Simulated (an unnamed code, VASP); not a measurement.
## Two plane-wave programs on Ga2SnTe2

Contents of INCAR:

```
SYSTEM = Ga2SnTe2
  ALGO = Fast
  EDIFF = 1E-6
  EDIFFG = -0.04
  ENCUT = 600
  GGA = PE
  IBRION = 2
  ISIF = 3
  ISMEAR = 0
  LASPH = .True.
  LCHARG = .False.
  LREAL = .False.
  LWAVE = .False.
  NELM = 60
  NSW = 90
  PREC = Accurate
  SIGMA = 0.1
```

File KPOINTS:

```
k-points
0
Gamma
  4 4 4
  0 0 0
```

The input POSCAR:

```
Ga2SnTe2
1.0
    4.7695199200      0.0000000000      0.0000000000
    0.0000000000      4.7695199200      0.0000000000
    0.0000000000      0.0000000000      6.4697133400
Ga Sn Te
2 1 2
Direct
    0.0000000000      0.5000000000      0.5000000000
    0.5000000000      0.0000000000      0.5000000000
    0.0000000000      0.0000000000      0.0000000000
    0.5000000000      0.5000000000      0.2399999900
    0.5000000000      0.5000000000      0.7600000100
```

Input for the unnamed code:

```yaml
crystal:
  lattice:
    - [4.76951992, 0.0, 0.0]
    - [0.0, 4.76951992, 0.0]
    - [0.0, 0.0, 6.46971334]
  atoms:
    - { symbol: Ga, position: [0.0, 0.5, 0.5] }
    - { symbol: Ga, position: [0.5, 0.0, 0.5] }
    - { symbol: Sn, position: [0.0, 0.0, 0.0] }
    - { symbol: Te, position: [0.5, 0.5, 0.23999999] }
    - { symbol: Te, position: [0.5, 0.5, 0.76000001] }
basis:
  ecutwfc: 420
kpoints:
  mp_grid: { grid: [4, 4, 4] }
hamiltonian:
  xc: pbe
scf:
  occupations: { method: gaussian, width: 0.1 }
  lower_state_search: "off"
output:
  forces: true
  stress: true
  eigenvalues: true
relax:
  adjacent_minimum: "off"
  f_tol: 0.04
  max_steps: 70
  cell: { stress_tol: 0.4 }
```

Change from the starting cell: species swapped into the CeMg2Si2 type (P4/mmm, No. 123).

Alike in both runs: task relaxation of cell and atoms; functional PBE; k mesh 4 × 4 × 4; occupations gaussian, width 0.1 eV; no spin polarisation.

|  | VASP | unnamed code |
| --- | --- | --- |
| version | VASP 6.6.1 | unnamed code |
| potentials or method | VASP PAW PBE potentials, release 64 (Ga_d, Sn_d, Te) | scalar-relativistic, plane waves, PAW |
| plane-wave cutoff (eV) | 600 | 420 |
| valence electrons in the cell | 52 | 72 |

The unnamed code gave:

```
gap on the k mesh at the Fermi level, each at its own relaxed structure (eV)  : none
relaxed volume (Å³/atom)                                                      : 27.34
relaxed length of the cell vector where the two differ most in proportion (Å) : 4.130
```

Task: Estimate VASP's values.

Result: gap on the k mesh at the Fermi level, each at its own relaxed structure (eV): none; relaxed volume (Å³/atom): 27.40; relaxed length of the cell vector where the two differ most in proportion (Å): 4.138.

A gap of «none» marks a metal or a gap that the smearing closes. VASP's potentials hold 52 valence electrons a cell and the unnamed code's 72, so a difference there can come from the potentials and not from the codes.

Spin-orbit coupling is off throughout.

How long it took:

|  | unnamed code | VASP |
| --- | --- | --- |
| wall time | 50 s | not given |
| run on | 1 thread | 1 core |
| processor | Intel Xeon 6975P-C (Granite Rapids) | Intel Xeon 6975P-C (Granite Rapids) |
| launch command | `dft run input.yaml --threads 1 --pin off --max-ram 2560MiB --backend cpu --events-out ev --progress --plain --runs-dir out` | `mpirun -np 1 vasp_std > vasp.out` |

Each time is that of a single run on a shared host, so it is rough. The unnamed code's time covers its whole relaxation, of 10 steps. The unnamed code was a development build.
